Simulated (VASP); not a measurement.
# Mo (Fd-3m) in VASP: a series of runs

The runs below take Mo through single point, with PBE.

Program: VASP 6.6.1. These are calculated values, not measurements. Logs are shortened: lines on timing, memory, paths and dates and some standing lists are left out, and cuts for length are marked.

## (1) The cell of the first run

Symmetry: Fd-3m, No. 227, cubic system. Conventional cell: a = 5.592 Å, b = 5.592 Å, c = 5.592 Å, α = 90.00°, β = 90.00°, γ = 90.00°. Within 3.2 Å of Mo (site symmetry -43m) lie 4 Mo at 2.42 Å.

This isn't the form of Mo at room conditions, which is bcc.

## (2) Single point, PBE (21.85 Å³/atom)

The input, INCAR:

```
SYSTEM = Mo
ALGO = Normal
EDIFF = 1E-6
ENCUT = 520
GGA = PE
ISIF = 2
ISMEAR = -1
LASPH = .TRUE.
LCHARG = .TRUE.
LELF = .TRUE.
LREAL = .FALSE.
LVHAR = .TRUE.
LWAVE = .FALSE.
NBANDS = 21
NELM = 80
PREC = Accurate
SIGMA = 0.05
```

The input, KPOINTS:

```
k-points
0
G
  11 11 11
  0 0 0
```

The input, POSCAR:

```
Mo
1.0
    0.0000000000      2.7958218595      2.7958218595
    2.7958218595      0.0000000000      2.7958218595
    2.7958218595      2.7958218595      0.0000000000
Mo
2
Direct
    0.0000000000      0.0000000000      0.0000000000
    0.2500000000      0.2500000000      0.2500000000
```

Potentials or basis: VASP PAW PBE potentials, release 64 (Mo_sv).

Started as:

```console
> cat potpaw_PBE.64/Mo_sv/POTCAR > POTCAR
> mpirun -np 1 vasp_std > vasp.out
```

OUTCAR:

```text
SYSTEM = Mo
   EDIFF = 1E-6
   ENCUT = 520
   GGA = PE
   ISIF = 2
   ISMEAR = -1
   LASPH = .TRUE.
   LREAL = .FALSE.
   NELM = 80
   PREC = Accurate

 ion  position               nearest neighbor table
   1  0.000  0.000  0.000-   2 2.42   2 2.42   2 2.42   2 2.42
   2  0.250  0.250  0.250-   1 2.42   1 2.42   1 2.42   1 2.42

  LATTYP: Found a face centered cubic cell.
 ALAT       =     5.5916437190

  Lattice vectors:

 A1 = (   0.0000000000,   2.7958218595,   2.7958218595)
 A2 = (   2.7958218595,   0.0000000000,   2.7958218595)
 A3 = (   2.7958218595,   2.7958218595,   0.0000000000)

Analysis of symmetry for initial positions (statically):
=====================================================================
 Subroutine PRICEL returns:
 Original cell was already a primitive cell.

 Routine SETGRP: Setting up the symmetry group for a
 face centered cubic supercell.

 Subroutine GETGRP returns: Found 48 space group operations
 (whereof 24 operations were pure point group operations)
 out of a pool of 48 trial point group operations.

The static configuration has the point symmetry T_d .
 The point group associated with its full space group is O_h .

Analysis of symmetry for dynamics (positions and initial velocities):
=====================================================================
 Subroutine PRICEL returns:
 Original cell was already a primitive cell.

 Routine SETGRP: Setting up the symmetry group for a
 face centered cubic supercell.

 Subroutine GETGRP returns: Found 48 space group operations
 (whereof 24 operations were pure point group operations)
 out of a pool of 48 trial point group operations.

The dynamic configuration has the point symmetry T_d .
 The point group associated with its full space group is O_h .

 Subroutine INISYM returns: Found 48 space group operations
 (whereof 24 operations are pure point group operations),
 and found     1 'primitive' translations

----------------------------------------------------------------------------------------

                                     Primitive cell

  volume of cell :      43.7078

  direct lattice vectors                    reciprocal lattice vectors
     0.000000000  2.795821860  2.795821860    -0.178838290  0.178838290  0.178838290
     2.795821860  0.000000000  2.795821860     0.178838290 -0.178838290  0.178838290
     2.795821860  2.795821860  0.000000000     0.178838290  0.178838290 -0.178838290

  length of vectors
     3.953889192  3.953889192  3.953889192     0.309757004  0.309757004  0.309757004

  position of ions in fractional coordinates (direct lattice)
     0.000000000  0.000000000  0.000000000
     0.250000000  0.250000000  0.250000000

  ion indices of the primitive-cell ions
   primitive index   ion index
                 1           1
                 2           2

----------------------------------------------------------------------------------------

 KPOINTS: k-points

Automatic generation of k-mesh.
 Grid dimensions read from file:
 generate k-points for:   11   11   11

 Generating k-lattice:

  Cartesian coordinates                     Fractional coordinates (reciprocal lattice)
    -0.016258026  0.016258026  0.016258026     0.090909091  0.000000000  0.000000000
     0.016258026 -0.016258026  0.016258026     0.000000000  0.090909091  0.000000000
     0.016258026  0.016258026 -0.016258026     0.000000000  0.000000000  0.090909091

  Length of vectors
     0.028159728  0.028159728  0.028159728

  Shift w.r.t. Gamma in fractional coordinates (k-lattice)
     0.000000000  0.000000000  0.000000000

 Subroutine IBZKPT returns following result:
 ===========================================

 Found     56 irreducible k-points:

 Following reciprocal coordinates:
            Coordinates               Weight
  0.000000  0.000000  0.000000      1.000000
  0.090909  0.000000  0.000000      8.000000
  0.181818  0.000000  0.000000      8.000000
  0.272727  0.000000  0.000000      8.000000
  0.363636  0.000000  0.000000      8.000000
  0.454545  0.000000  0.000000      8.000000
[... 16 lines left out ...]
 -0.272727  0.181818  0.000000     24.000000
 -0.181818  0.181818  0.000000     12.000000
 [... further k-points ...]
   k-points           NKPTS =     56   k-points in BZ     NKDIM =     56   number of bands    NBANDS=     21
   number of dos      NEDOS =    301   number of ions     NIONS =      2
   total plane-waves  NPLWV =  27000
   dimension x,y,z NGX =    30 NGY =   30 NGZ =   30
   dimension x,y,z NGXF=    60 NGYF=   60 NGZF=   60
   ions per type =               2
   NGX,Y,Z   is equivalent  to a cutoff of  12.61, 12.61, 12.61 a.u.
   NGXF,Y,Z  is equivalent  to a cutoff of  25.23, 25.23, 25.23 a.u.
 SYSTEM =  Mo
   PREC   = accura    normal or accurate (medium, high low for compatibility)
   ISTART =      0    job   : 0-new  1-cont  2-samecut
   ICHARG =      2    charge: 1-file 2-atom 10-const
   ISPIN  =      1    spin polarized calculation?
   LNONCOLLINEAR =      F non collinear calculations
   LSORBIT =      F    spin-orbit coupling
   LASPH  =      T    aspherical Exc in radial PAW
   ENCUT  =  520.0 eV  38.22 Ry    6.18 a.u.   7.35  7.35  7.35*2*pi/ulx,y,z
   NELM   =     80;   NELMIN=  2; NELMDL= -5     # of ELM steps
   EDIFF  = 0.1E-05   stopping-criterion for ELM
   LREAL  =      F    real-space projection
   EDIFFG = 0.1E-04   stopping-criterion for IOM
   NSW    =      0    number of steps for IOM
   IBRION =     -1    ionic relax: 0-MD 1-quasi-New 2-CG
   NFREE  =      0    steps in history (QN), initial steepest desc. (CG)
   ISIF   =      2    stress and relaxation
   ISYM   =      2    0-nonsym 1-usesym 2-fastsym
   POTIM  = 0.5000    time-step for ionic-motion
   TEBEG  =    0.0;   TEEND  =   0.0 temperature during run
   PSTRESS=    0.0 pullay stress
   NELECT =      28.0000    total number of electrons
   NUPDOWN=      -1.0000    fix difference up-down
   EMIN   =  10.00;   EMAX   =-10.00  energy-range for DOS
   EFERMI =   0.00;   METHOD = LEGACY
   ISMEAR =    -1;   SIGMA  =   0.05  broadening in eV -4-tet -1-fermi 0-gaus
   EFERMI_NEDOS =   21; number of points for ismear=-14 and -15
   IALGO  =     38    algorithm
   IMIX   =      4    mixing-type and parameters
     AMIX     =   0.40;   BMIX     =  1.00
     AMIX_MAG =   1.60;   BMIX_MAG =  1.00
  volume/ion in A,a.u.               =      21.85       147.48
  Fermi-wavevector in a.u.,A,eV,Ry     =   1.411263  2.666901 27.098231  1.991664
  Thomas-Fermi vector in A             =   2.533132
   LORBIT       =      0    0 simple, 1 ext, 2 COOP (PROOUT), +10 PAW based schemes
   GGA     = PE    functional components
   LHFCALC =     F    Hartree Fock is set to
   AEXX    =    0.0000 exact exchange contribution
   IVDW    =     0    specifies the selected vdW correction
   LEPSILON=     F    determine dielectric tensor
   LRPA    =     F    only Hartree local field effects (RPA)
 non-spin polarized calculation
  energy-cutoff  :      520.00
  volume of cell :       43.71
 maximum number of plane-waves:      1243
 NGX is ok and might be reduce to    30
   NGX = 15   NGY = 15   NGZ = 15

 number of electron      28.0000004 magnetization

 Free energy of the ion-electron system (eV)
  ---------------------------------------------------
  ext. energy  EPLUGINS =         0.00000000
  ---------------------------------------------------
  free energy    TOTEN  =       -17.37762019 eV

  energy without entropy =      -17.35665422  energy(sigma->0) =      -17.36713721

 E-fermi :   7.4851     XC(G=0): -11.1054

 val. band max:        7.4843832418   @ k =  -0.2727   0.2727   0.0000
 cond. band min:       7.4879170757   @ k =   0.3636   0.1818   0.0909
 fundamental gap:      0.0035338339
 Fermi energy:         7.4851341242

 k-point     1 :       0.0000    0.0000    0.0000
  band No.  band energies     occupation
      1     -53.0223      2.00000
      2     -52.2130      2.00000
      3     -27.4576      2.00000
      4     -27.4576      2.00000
      5     -27.4576      2.00000
      6     -26.2016      2.00000
[... 13 lines left out ...]
     20      18.9996      0.00000
     21      19.7702      0.00000

 k-point     2 :       0.0909    0.0000    0.0000
  band No.  band energies     occupation
      1     -53.0105      2.00000
      2     -52.2257      2.00000
      3     -27.4709      2.00000
      4     -27.4709      2.00000
      5     -27.4570      2.00000
      6     -26.2018      2.00000
[... 13 lines left out ...]
     20      18.2905      0.00000
     21      19.8380      0.00000

 k-point     3 :       0.1818    0.0000    0.0000
  band No.  band energies     occupation
      1     -52.9767      2.00000
      2     -52.2618      2.00000
      3     -27.5049      2.00000
      4     -27.5049      2.00000
      5     -27.4560      2.00000
      6     -26.2014      2.00000
[... 13 lines left out ...]
     20      17.5756      0.00000
     21      18.6537      0.00000

 k-point     4 :       0.2727    0.0000    0.0000
  band No.  band energies     occupation
      1     -52.9267      2.00000
      2     -52.3152      2.00000
      3     -27.5468      2.00000
      4     -27.5468      2.00000
      5     -27.4559      2.00000
      6     -26.1994      2.00000
[... 13 lines left out ...]
     20      15.9717      0.00000
     21      17.6504      0.00000

 k-point     5 :       0.3636    0.0000    0.0000
  band No.  band energies     occupation
      1     -52.8714      2.00000
      2     -52.3734      2.00000
      3     -27.5831      2.00000
      4     -27.5831      2.00000
      5     -27.4570      2.00000
      6     -26.1960      2.00000
[... 13 lines left out ...]
     20      13.9707      0.00000
     21      17.4771      0.00000
[... 382 lines left out ...]
     20      12.3579      0.00000
     21      16.1639      0.00000

 k-point    22 :      -0.3636    0.1818    0.0000
  band No.  band energies     occupation
      1     -52.8024      2.00000
      2     -52.4453      2.00000
      3     -27.7301      2.00000
      4     -27.6247      2.00000
      5     -27.2666      2.00000
      6     -26.3798      2.00000
[... 13 lines left out ...]
     20      12.9913      0.00000
     21      16.0056      0.00000

 k-point    23 :      -0.2727    0.1818    0.0000
  band No.  band energies     occupation
      1     -52.8527      2.00000
      2     -52.3930      2.00000
      3     -27.6996      2.00000
      4     -27.5863      2.00000
      5     -27.3107      2.00000
      6     -26.3378      2.00000
[... 13 lines left out ...]
     20      14.6485      0.00000
     21      16.1963      0.00000

 k-point    24 :      -0.1818    0.1818    0.0000
  band No.  band energies     occupation
      1     -52.9076      2.00000
      2     -52.3353      2.00000
      3     -27.6428      2.00000
      4     -27.5447      2.00000
      5     -27.3661      2.00000
      6     -26.2864      2.00000
[... 13 lines left out ...]
     20      16.5743      0.00000
     21      16.7720      0.00000

 [... further k-points ...]
[... 5 lines left out ...]
  --------------------------------------------------------------------------------------
  -------------------------------------------------------------------------------------
  Total        1.7795444      1.7795444      1.7795444      0.0000000      0.0000000      0.0000000
  in kB       65.2320335     65.2320335     65.2320335      0.0000000      0.0000000      0.0000000
  external PRESSURE =      65.2320335 kB  Pullay stress =       0.0000000 kB

 VOLUME and BASIS-vectors are now :
 -----------------------------------------------------------------------------
  energy-cutoff  :      520.00
  volume of cell :       43.71
      direct lattice vectors                 reciprocal lattice vectors
     0.000000000  2.795821860  2.795821860    -0.178838290  0.178838290  0.178838290
     2.795821860  0.000000000  2.795821860     0.178838290 -0.178838290  0.178838290
     2.795821860  2.795821860  0.000000000     0.178838290  0.178838290 -0.178838290

 POSITION                                       TOTAL-FORCE (eV/Angst)
 -----------------------------------------------------------------------------------
      0.00000      0.00000      0.00000         0.000000      0.000000      0.000000
      1.39791      1.39791      1.39791        -0.000000     -0.000000     -0.000000
 -----------------------------------------------------------------------------------
    total drift:                                0.000000      0.000000      0.000000

  FREE ENERGIE OF THE ION-ELECTRON SYSTEM (eV)
  ---------------------------------------------------
  free  energy   TOTEN  =       -17.3776201949 eV

  energy  without entropy=      -17.3566542152  energy(sigma->0) =      -17.36713721
```

It took 52 s on 1 thread of Intel Xeon 8259CL, shared host; peak memory 0.19 GiB.

Results:

| Quantity | Value |
| --- | --- |
| Free energy | -17.3776 eV |
| Pressure | 6.5 GPa |
| Band gap on the k mesh | zero (bands 14 and 15 overlap by 0.44 eV) |

Caveat: the cell stands under pressure.

## (3) Single point, PBE (22.43 Å³/atom)

This run uses another cell than the first one, of 22.43 Å³/atom.

The input, INCAR:

```
SYSTEM = Mo
PREC     = Accurate       ! precision mode
ENCUT    = 520            ! plane-wave cutoff, eV
EDIFF    = 1E-6           ! SCF threshold, eV
ISMEAR   = -1             ! smearing method
SIGMA    = 0.05           ! smearing width, eV
LREAL    = .False.        ! projectors in reciprocal space
LASPH    = .True.         ! aspherical terms in the spheres
NELM     = 80             ! most SCF steps
ALGO     = Normal         ! electronic algorithm
ISIF     = 2              ! what is computed and relaxed
LWAVE    = .False.        ! write WAVECAR
LCHARG   = .False.        ! write CHGCAR
GGA      = PE             ! functional
NBANDS   = 21             ! bands
```

The input, KPOINTS:

```
regular mesh
0
Gamma
  11 11 11
  0 0 0
```

The input, POSCAR:

```
Mo
1.0
    0.0000000000      2.8201345743      2.8201345743
    2.8201345743      0.0000000000      2.8201345743
    2.8201345743      2.8201345743      0.0000000000
Mo
2
Direct
    0.0000000000      0.0000000000      0.0000000000
    0.2500000000      0.2500000000      0.2500000000
```

Potentials or basis: VASP PAW PBE potentials, release 64 (Mo_sv).

Started as:

```console
> cat potpaw_PBE.64/Mo_sv/POTCAR > POTCAR
> mpirun -np 1 vasp_std > vasp.out
```

Run time: 56 s. Hardware: 1 thread of Intel Xeon 8259CL, shared host; peak memory 0.19 GiB.

Results (log left out):

```
Free energy            : -17.4129 eV
Pressure               : 3.2 GPa
Band gap on the k mesh : zero (bands 14 and 15 overlap by 0.45 eV)
```

Levels at points of the mesh, in eV from the Fermi level:
```
           k point  band 12  band 13  band 14  band 15  band 16  band 17
(0.00, 0.00, 0.00)    -1.38    -1.38    -1.38     1.33     1.33     1.33
```

Caveat: the cell stands under pressure.

## (4) Single point, PBE

This run uses another cell than the first one, of 23.00 Å³/atom.

The input, INCAR:

```
PREC = Accurate ; ENCUT = 520
EDIFF = 1E-6 ; ISMEAR = -1
SIGMA = 0.05 ; LREAL = F
LASPH = T ; NELM = 80
ALGO = Normal ; ISIF = 2
LWAVE = F ; LCHARG = T
GGA = PE ; LELF = T
LVHAR = T ; NBANDS = 21
```

The input, KPOINTS:

```
Automatic mesh
0
Gamma
  11 11 11
```

The input, POSCAR:

```
Mo
1.0
    0.0000000000      2.8440351594      2.8440351594
    2.8440351594      0.0000000000      2.8440351594
    2.8440351594      2.8440351594      0.0000000000
Mo
2
Direct
    0.0000000000      0.0000000000      0.0000000000
    0.2500000000      0.2500000000      0.2500000000
```

Potentials or basis: VASP PAW PBE potentials, release 64 (Mo_sv).

Started as:

```console
> cat potpaw_PBE.64/Mo_sv/POTCAR > POTCAR
> mpirun -np 1 vasp_std > vasp.out
```

OUTCAR:

```text
PREC = Accurate
   ENCUT = 520
   EDIFF = 1E-6
   ISMEAR = -1
   LREAL = F
   LASPH = T
   NELM = 80
   ISIF = 2
   GGA = PE

 ion  position               nearest neighbor table
   1  0.000  0.000  0.000-   2 2.46   2 2.46   2 2.46   2 2.46
   2  0.250  0.250  0.250-   1 2.46   1 2.46   1 2.46   1 2.46

  LATTYP: Found a face centered cubic cell.
 ALAT       =     5.6880703188

  Lattice vectors:

[... 761 lines left out ...]
     21      15.7411      0.00000

 [... further k-points ...]

------------------------ aborting loop because EDIFF is reached ----------------------------------------

  FORCE on cell =-STRESS in cart. coord.  units (eV):
  Direction    XX          YY          ZZ          XY          YZ          ZX
  --------------------------------------------------------------------------------------
  -------------------------------------------------------------------------------------
  Total        0.1056873      0.1056873      0.1056873      0.0000000     -0.0000000     -0.0000000
  in kB        3.6804302      3.6804302      3.6804302      0.0000000     -0.0000000     -0.0000000
  external PRESSURE =       3.6804302 kB  Pullay stress =       0.0000000 kB

 VOLUME and BASIS-vectors are now :
 -----------------------------------------------------------------------------
  energy-cutoff  :      520.00
  volume of cell :       46.01
      direct lattice vectors                 reciprocal lattice vectors
     0.000000000  2.844035159  2.844035159    -0.175806547  0.175806547  0.175806547
     2.844035159  0.000000000  2.844035159     0.175806547 -0.175806547  0.175806547
     2.844035159  2.844035159  0.000000000     0.175806547  0.175806547 -0.175806547

 POSITION                                       TOTAL-FORCE (eV/Angst)
 -----------------------------------------------------------------------------------
      0.00000      0.00000      0.00000         0.000000      0.000000      0.000000
      1.42202      1.42202      1.42202        -0.000000     -0.000000     -0.000000
 -----------------------------------------------------------------------------------
    total drift:                                0.000000     -0.000000      0.000000

  FREE ENERGIE OF THE ION-ELECTRON SYSTEM (eV)
  ---------------------------------------------------
  free  energy   TOTEN  =       -17.4261252713 eV

  energy  without entropy=      -17.4034394994  energy(sigma->0) =      -17.41478239
```

Run time: 73 s. Hardware: 1 thread of Intel Xeon 8259CL, shared host; peak memory 0.19 GiB.

Results:

* Free energy: -17.4261 eV
* Pressure: 0.4 GPa
* Band gap on the k mesh: zero (bands 14 and 15 overlap by 0.46 eV)

## (5) Single point, PBE (23.58 Å³/atom)

This run uses another cell than the first one, of 23.58 Å³/atom.

The input, INCAR:

```
  PREC = Accurate
  ENCUT = 520
  EDIFF = 1E-6
  ISMEAR = -1
  SIGMA = 0.05
  LREAL = F
  LASPH = T
  NELM = 100
  ALGO = Normal
  ISIF = 2
  LWAVE = F
  LCHARG = T
  GGA = PE
  LELF = T
  LVHAR = T
  NBANDS = 21
```

The input, KPOINTS:

```
regular mesh
0
Gamma
  11 11 11
```

The input, POSCAR:

```
Mo
1.0
    0.0000000000      2.8675406481      2.8675406481
    2.8675406481      0.0000000000      2.8675406481
    2.8675406481      2.8675406481      0.0000000000
Mo
2
Direct
    0.0000000000      0.0000000000      0.0000000000
    0.2500000000      0.2500000000      0.2500000000
```

Started as:

```console
> cat potpaw_PBE.64/Mo_sv/POTCAR > POTCAR
> mpirun -np 1 vasp_std > vasp.out
```

It took 72 s on 1 thread of Intel Xeon 8259CL, shared host; peak memory 0.19 GiB.

Results (log left out):

```yaml
Free_energy: -17.4199 eV
Pressure: -2.2 GPa
Band_gap_on_the_k_mesh: zero (bands 14 and 15 overlap by 0.47 eV)
```

Levels at points of the mesh, in eV from the Fermi level:
| k point | band 12 | band 13 | band 14 | band 15 | band 16 | band 17 |
| --- | --- | --- | --- | --- | --- | --- |
| (0.00, 0.00, 0.00) | -1.30 | -1.30 | -1.30 | 1.27 | 1.27 | 1.27 |

## (6) Overview

| cell | gap on the mesh (eV) | pressure (GPa) |
| --- | --- | --- |
| a = 3.954 Å, angles 60.0°, 2 atoms | none | 6.5 |
| a = 3.988 Å, angles 60.0°, 2 atoms | none | 3.2 |
| a = 4.022 Å, angles 60.0°, 2 atoms | none | 0.4 |
| a = 4.055 Å, angles 60.0°, 2 atoms | none | -2.2 |

Alike in all rows: task single point; level PBE; potentials or basis VASP PAW PBE potentials, release 64 (Mo_sv); no spin polarisation; k mesh 11 × 11 × 11; cutoff (eV) 520; smearing fermi-dirac 0.05 eV.

Caveats: the cell stands under pressure (at least some runs).

Absolute energies hang on the potentials; compare differences alone.
